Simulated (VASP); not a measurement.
# B2P (Pm) in VASP: single point with PBE

Aim: the single point of B2P with PBE.

Program: VASP 6.6.1. These are calculated values, not measurements. Logs are shortened: lines on timing, memory, paths and dates and some standing lists are left out, and cuts for length are marked.

## Step 1: The cell of the first run

The structure is monoclinic, space group Pm (No. 6). The conventional cell has a = 5.312 Å, b = 3.170 Å, c = 5.317 Å, α = 90.00°, β = 116.30°, γ = 90.00°. B (site symmetry m) has 2 B at 1.70 to 1.91 Å and 2 P at 1.87 Å within 2.3 Å. B (site symmetry m) has 2 B at 1.71 Å and 2 P at 2.00 to 2.02 Å within 2.3 Å. Within 2.3 Å of B (site symmetry m) lie 4 B at 1.71 to 1.91 Å. B (site symmetry m) has 2 B at 1.70 to 1.80 Å and 2 P at 1.88 Å within 2.3 Å. Within 2.5 Å of P (site symmetry m) lie 3 B at 1.87 to 2.02 Å and 1 P at 2.25 Å. P (site symmetry m) has 3 B at 1.88 to 2.00 Å and 1 P at 2.25 Å within 2.5 Å.

The cell was generated, and may not be a known phase.

## Step 2: Single point, PBE

INCAR reads:

```
PREC = Accurate
ENCUT = 520
EDIFF = 1E-6
ISMEAR = 0
SIGMA = 0.1
LREAL = False
LASPH = True
NELM = 100
ALGO = Normal
ISIF = 2
LWAVE = False
LCHARG = True
GGA = PE
LELF = True
LVHAR = True
NBANDS = 20
```

KPOINTS reads:

```
Automatic mesh
0
Gamma
  8 12 8
```

POSCAR reads:

```
B2P
1.0
    5.3168213952      0.0000000000     -0.0028369773
    0.0000000000      3.1700137557      0.0000000000
   -2.3510574581      0.0000000000      4.7636275001
B P
4 2
Direct
    0.6968179127      0.0000000000      0.0519336380
    0.1002188827      0.5000000000      0.9386841358
    0.0427572233      0.0000000000      0.0227389557
    0.0089938903      0.0000000000      0.3460415991
    0.4883719329      0.5000000000      0.9564061739
    0.0863476077      0.5000000000      0.5559085968
```

Potentials or basis: VASP PAW PBE potentials, release 64 (B, P).

Command:

```
$ cat potpaw_PBE.64/B/POTCAR potpaw_PBE.64/P/POTCAR > POTCAR
$ mpirun -np 1 vasp_std > vasp.out
```

OUTCAR:

```text
PREC = Accurate
   ENCUT = 520
   EDIFF = 1E-6
   ISMEAR = 0
   LREAL = False
   LASPH = True
   NELM = 100
   ISIF = 2
   GGA = PE

 ion  position               nearest neighbor table
   1  0.697  0.000  0.052-   4 1.70   5 1.87   5 1.87   3 1.91
   2  0.100  0.500  0.939-   3 1.71   3 1.71   6 2.00   5 2.02
   3  0.043  0.000  0.023-   2 1.71   2 1.71   4 1.80   1 1.91
   4  0.009  0.000  0.346-   1 1.70   3 1.80   6 1.88   6 1.88
   5  0.488  0.500  0.956-   1 1.87   1 1.87   2 2.02   6 2.25
   6  0.086  0.500  0.556-   4 1.88   4 1.88   2 2.00   5 2.25

  LATTYP: Found a simple monoclinic cell.
 ALAT       =     5.3122140517
 B/A-ratio  =     0.5967405916
 C/A-ratio  =     1.0008674538
 COS(beta)  =    -0.4430542334

  Lattice vectors:

 A1 = (  -2.3510574581,   0.0000000000,   4.7636275001)
 A2 = (   0.0000000000,  -3.1700137557,   0.0000000000)
 A3 = (   5.3168213952,   0.0000000000,  -0.0028369773)

Analysis of symmetry for initial positions (statically):
=====================================================================
 Subroutine PRICEL returns:
 Original cell was already a primitive cell.

 Routine SETGRP: Setting up the symmetry group for a
 simple monoclinic supercell.

 Subroutine GETGRP returns: Found  2 space group operations
 (whereof  2 operations were pure point group operations)
 out of a pool of  4 trial point group operations.

The static configuration has the point symmetry C_1h.

Analysis of symmetry for dynamics (positions and initial velocities):
=====================================================================
 Subroutine PRICEL returns:
 Original cell was already a primitive cell.

 Routine SETGRP: Setting up the symmetry group for a
 simple monoclinic supercell.

 Subroutine GETGRP returns: Found  2 space group operations
 (whereof  2 operations were pure point group operations)
 out of a pool of  4 trial point group operations.

The dynamic configuration has the point symmetry C_1h.

 Subroutine INISYM returns: Found  2 space group operations
 (whereof  2 operations are pure point group operations),
 and found     1 'primitive' translations

----------------------------------------------------------------------------------------

                                     Primitive cell

  volume of cell :      80.2669

[... 95 lines left out ...]
   NELM   =    100;   NELMIN=  2; NELMDL= -5     # of ELM steps
   EDIFF  = 0.1E-05   stopping-criterion for ELM
   LREAL  =      F    real-space projection
   EDIFFG = 0.1E-04   stopping-criterion for IOM
   NSW    =      0    number of steps for IOM
   IBRION =     -1    ionic relax: 0-MD 1-quasi-New 2-CG
   NFREE  =      0    steps in history (QN), initial steepest desc. (CG)
   ISIF   =      2    stress and relaxation
   ISYM   =      2    0-nonsym 1-usesym 2-fastsym
   POTIM  = 0.5000    time-step for ionic-motion
   TEBEG  =    0.0;   TEEND  =   0.0 temperature during run
   PSTRESS=    0.0 pullay stress
   NELECT =      22.0000    total number of electrons
   NUPDOWN=      -1.0000    fix difference up-down
   EMIN   =  10.00;   EMAX   =-10.00  energy-range for DOS
   EFERMI =   0.00;   METHOD = LEGACY
   ISMEAR =     0;   SIGMA  =   0.10  broadening in eV -4-tet -1-fermi 0-gaus
   EFERMI_NEDOS =   21; number of points for ismear=-14 and -15
   IALGO  =     38    algorithm
   IMIX   =      4    mixing-type and parameters
     AMIX     =   0.40;   BMIX     =  1.00
     AMIX_MAG =   1.60;   BMIX_MAG =  1.00
  volume/ion in A,a.u.               =      13.38        90.28
  Fermi-wavevector in a.u.,A,eV,Ry     =   1.063417  2.009566 15.386220  1.130855
  Thomas-Fermi vector in A             =   2.198901
   LORBIT       =      0    0 simple, 1 ext, 2 COOP (PROOUT), +10 PAW based schemes
   GGA     = PE    functional components
   LHFCALC =     F    Hartree Fock is set to
   AEXX    =    0.0000 exact exchange contribution
   IVDW    =     0    specifies the selected vdW correction
   LEPSILON=     F    determine dielectric tensor
   LRPA    =     F    only Hartree local field effects (RPA)
 non-spin polarized calculation
 Gauss-broadening in eV      SIGMA  =   0.10
  energy-cutoff  :      520.00
  volume of cell :       80.27
 maximum number of plane-waves:      2190
   NGX = 19   NGY = 11   NGZ = 19

 number of electron      22.0000000 magnetization

 Free energy of the ion-electron system (eV)
  ---------------------------------------------------
  ext. energy  EPLUGINS =         0.00000000
  ---------------------------------------------------
  free energy    TOTEN  =       -36.16982217 eV

  energy without entropy =      -36.16064412  energy(sigma->0) =      -36.16523315

 E-fermi :   3.9311     XC(G=0):  -9.4762

 val. band max:        3.9268206397   @ k =   0.3750   0.3333   0.5000
 cond. band min:       3.9319112219   @ k =  -0.2500   0.4167   0.3750
 fundamental gap:      0.0050905821
 Fermi energy:         3.9311476570

 k-point     1 :       0.0000    0.0000    0.0000
  band No.  band energies     occupation
      1     -10.7330      2.00000
      2      -7.0463      2.00000
      3      -5.9808      2.00000
      4      -4.1056      2.00000
      5      -1.1480      2.00000
      6      -0.8484      2.00000
[... 541 lines left out ...]
     19      11.9634      0.00000
     20      12.9704      0.00000

 [... further k-points ...]

------------------------ aborting loop because EDIFF is reached ----------------------------------------

  FORCE on cell =-STRESS in cart. coord.  units (eV):
  Direction    XX          YY          ZZ          XY          YZ          ZX
  --------------------------------------------------------------------------------------
  -------------------------------------------------------------------------------------
  Total       -0.0715895     -0.0612164     -0.1196267      0.0000000      0.0000000     -0.0397637
  in kB       -1.4289712     -1.2219175     -2.3878235      0.0000000      0.0000000     -0.7937080
  external PRESSURE =      -1.6795707 kB  Pullay stress =       0.0000000 kB

 VOLUME and BASIS-vectors are now :
 -----------------------------------------------------------------------------
  energy-cutoff  :      520.00
  volume of cell :       80.27
      direct lattice vectors                 reciprocal lattice vectors
     5.316821395  0.000000000 -0.002836977     0.188131845  0.000000000  0.092851252
     0.000000000  3.170013756  0.000000000     0.000000000  0.315456044  0.000000000
    -2.351057458  0.000000000  4.763627500     0.000112042  0.000000000  0.209979352

 POSITION                                       TOTAL-FORCE (eV/Angst)
 -----------------------------------------------------------------------------------
      3.58276      0.00000      0.24542        -0.017423      0.000000     -0.004632
     -1.67405      1.58501      4.47126         0.013196      0.000000     -0.010818
      0.17387      0.00000      0.10820         0.008682      0.000000      0.000898
     -0.76574      0.00000      1.64839         0.000252      0.000000      0.009943
      0.34802      1.58501      4.55458        -0.023247      0.000000     -0.032954
     -0.84788      1.58501      2.64790         0.018541      0.000000      0.037563
 -----------------------------------------------------------------------------------
    total drift:                                0.000011     -0.000000      0.000020

  FREE ENERGIE OF THE ION-ELECTRON SYSTEM (eV)
  ---------------------------------------------------
  free  energy   TOTEN  =       -36.1698221735 eV

  energy  without entropy=      -36.1606441173  energy(sigma->0) =      -36.16523315
```

It took 4.1 min on 1 thread of Intel Xeon Platinum 8259CL at 2.50GHz (Skylake/Cascade Lake), shared host; peak memory 0.4 GiB.

Results:

```yaml
Free_energy: -36.1698 eV
Pressure: -0.2 GPa
Largest_force: 0.042 eV/Å
Band_gap_on_the_k_mesh: zero (bands 11 and 12 overlap by 3.15 eV)
```

Forces on the atoms (eV/Å):
```
B   -0.017  0.000 -0.005
B    0.013  0.000 -0.011
B    0.009  0.000  0.001
B    0.000  0.000  0.010
P   -0.023  0.000 -0.033
P    0.019  0.000  0.038
```
